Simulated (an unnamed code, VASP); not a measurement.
Ge: VASP beside the unnamed code

POSCAR

```
Ge
1.0
    0.0000000000      2.5998911401      3.3798584821
    2.5998911401      0.0000000000      3.3798584821
    2.5998911401      2.5998911401      0.0000000000
Ge
2
Direct
    0.5000000000      0.5000000000      0.5000000000
    0.7500000000      0.7500000000      0.7500000000
```

INCAR.step1

```
ALGO     = Normal         # electronic algorithm
EDIFF    = 1E-4           # SCF threshold, eV
ENCUT    = 520            # plane-wave cutoff, eV
GGA      = PE             # functional
ISMEAR   = 0              # smearing method
LASPH    = T              # aspherical terms in the spheres
LCHARG   = F              # write CHGCAR
LREAL    = F              # projectors in reciprocal space
LWAVE    = T              # write WAVECAR
NBANDS   = 21             # bands
NELM     = 80             # most SCF steps
PREC     = Accurate       # precision mode
SIGMA    = 0.03           # smearing width, eV
```

File INCAR.step2:

```
ALGO     = Normal         # electronic algorithm
EDIFF    = 1E-6           # SCF threshold, eV
ENCUT    = 520            # plane-wave cutoff, eV
ISIF     = 2              # what is computed and relaxed
ISMEAR   = 0              # smearing method
ISTART   = 1            
LASPH    = T              # aspherical terms in the spheres
LCHARG   = F              # write CHGCAR
LMIXTAU  = T            
LREAL    = F              # projectors in reciprocal space
LWAVE    = F              # write WAVECAR
METAGGA  = R2SCAN         # meta-GGA
NBANDS   = 21             # bands
NELM     = 80             # most SCF steps
PREC     = Accurate       # precision mode
SIGMA    = 0.03           # smearing width, eV
```

File KPOINTS:

```
k-points
0
Gamma
  12 12 12
```

Input for the unnamed code:

```yaml
crystal:
  lattice:
    - [0.0, 2.5998911401, 3.3798584821]
    - [2.5998911401, 0.0, 3.3798584821]
    - [2.5998911401, 2.5998911401, 0.0]
  atoms:
    - { symbol: Ge, position: [0.5, 0.5, 0.5] }
    - { symbol: Ge, position: [0.75, 0.75, 0.75] }
basis:
  ecutwfc: 500
kpoints:
  mp_grid: { grid: [12, 12, 12] }
hamiltonian:
  xc: r2scan
scf:
  occupations: { method: gaussian, width: 0.03 }
output:
  forces: true
  stress: true
  eigenvalues: true
```

Alike in both runs: task single point; functional r2SCAN; k mesh 12 × 12 × 12; occupations gaussian, width 0.03 eV; no spin polarisation.

```csv
,VASP,unnamed code
version,VASP 6.6.1,unnamed code
potentials or method,"VASP PAW PBE potentials, release 64 (Ge_d)","scalar-relativistic, plane waves, PAW"
plane-wave cutoff (eV),520,500
valence electrons in the cell,28,28
```

```csv
,VASP,unnamed code,unnamed code less VASP
gap on the k mesh at the Fermi level (eV),none,none,-
pressure (GPa),0.7,0.7,+0.02
"traceless stress, the component that is largest in VASP (GPa)",-14.98,-15.08,-0.107
```

VASP's potentials were made for PBE, not for r2SCAN. A gap of «none» marks a metal or a gap that the smearing closes. The functional is the same, so the differences come from potentials, cutoffs and numerics.

Time and hardware:

- unnamed code: 22 s of wall time on 1 thread of an Intel Xeon at 2.5 GHz (Skylake/Cascade Lake), started by `dft run input.yaml --threads 1 --pin off --max-ram 2560MiB --backend cpu --events-out ev --progress --plain --runs-dir out`.

Each time is that of a single run on a shared host, so it is rough. A time includes anything else that the run computed. The unnamed code was a development build. These times show the scale of the cost.
